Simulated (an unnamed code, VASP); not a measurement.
AlO2 in VASP and in the unnamed code

The input INCAR:

```
  PREC = Accurate
  ENCUT = 520
  EDIFF = 1E-6
  ISMEAR = 0
  SIGMA = 0.1
  LREAL = F
  LASPH = T
  NELM = 60
  ALGO = Normal
  ISIF = 2
  LWAVE = F
  LCHARG = F
  GGA = PE
  NBANDS = 24
```

Contents of KPOINTS:

```
regular mesh
0
Gamma
  6 6 6
```

File POSCAR:

```
AlO2
1.0
    2.2762257900      1.3141795700      3.6748121200
   -2.2762257900      1.3141795700      3.6748121200
    0.0000000000     -2.6283591400      3.6748121200
Al O
2 4
Direct
    0.7962158700      0.7962158700      0.7962158700
    0.1973551100      0.1973551100      0.1973551100
    0.4981296400      0.0665282100      0.4981296400
    0.4981296400      0.4981296400      0.0665282100
    0.0665282100      0.4981296400      0.4981296400
    0.9463506800      0.9463506800      0.9463506800
```

Input for the unnamed code:

```yaml
crystal:
  lattice:
    - [2.27622579, 1.31417957, 3.67481212]
    - [-2.27622579, 1.31417957, 3.67481212]
    - [0.0, -2.62835914, 3.67481212]
  atoms:
    - { symbol: Al, position: [0.79621587, 0.79621587, 0.79621587] }
    - { symbol: Al, position: [0.19735511, 0.19735511, 0.19735511] }
    - { symbol: O, position: [0.49812964, 0.06652821, 0.49812964] }
    - { symbol: O, position: [0.49812964, 0.49812964, 0.06652821] }
    - { symbol: O, position: [0.06652821, 0.49812964, 0.49812964] }
    - { symbol: O, position: [0.94635068, 0.94635068, 0.94635068] }
basis:
  ecutwfc: 420
kpoints:
  mp_grid: { grid: [6, 6, 6] }
hamiltonian:
  xc: pbe
scf:
  occupations: { method: gaussian, width: 0.1 }
  lower_state_search: "off"
output:
  forces: true
  stress: true
  eigenvalues: true
```

Alike in both runs: task single point; functional PBE; k mesh 6 × 6 × 6; occupations gaussian, width 0.1 eV; no spin polarisation.

|  | VASP | unnamed code |
| --- | --- | --- |
| version | VASP 6.6.1 | unnamed code |
| potentials or method | VASP PAW PBE potentials, release 64 (Al, O), cutoff 520 eV | scalar-relativistic, plane waves, PAW |
| valence electrons in the cell | 30 | 30 |

|  | VASP | unnamed code | unnamed code less VASP |
| --- | --- | --- | --- |
| gap on the k mesh at the Fermi level (eV) | none | none | - |
| pressure (GPa) | 4.6 | 4.6 | +0.01 |
| traceless stress, the component that is largest in VASP (GPa) | -28.20 | -28.50 | -0.300 |
| rms of the force components (eV/Å) | 1.843 | 1.838 | -0.0047 |

Atom by atom the forces differ by 0.028 eV/Å (rms over components). A gap of «none» marks a metal or a gap that the smearing closes.

Run times:

|  | VASP | unnamed code |
| --- | --- | --- |
| wall time | not given | 2.2 s |
| run on | 1 core | 1 thread |
| processor | Intel Xeon Platinum 8488C (Sapphire Rapids) | Intel Xeon 6975P-C (Granite Rapids) |
| launch command | `mpirun -np 1 vasp_std > vasp.out` | `dft run input.yaml --threads 1 --pin off --max-ram 2560MiB --backend cpu --events-out ev --progress --plain --runs-dir out` |

Each run was timed once on a shared host, so it is rough. A time includes anything else that the run computed. The unnamed code was a development build.
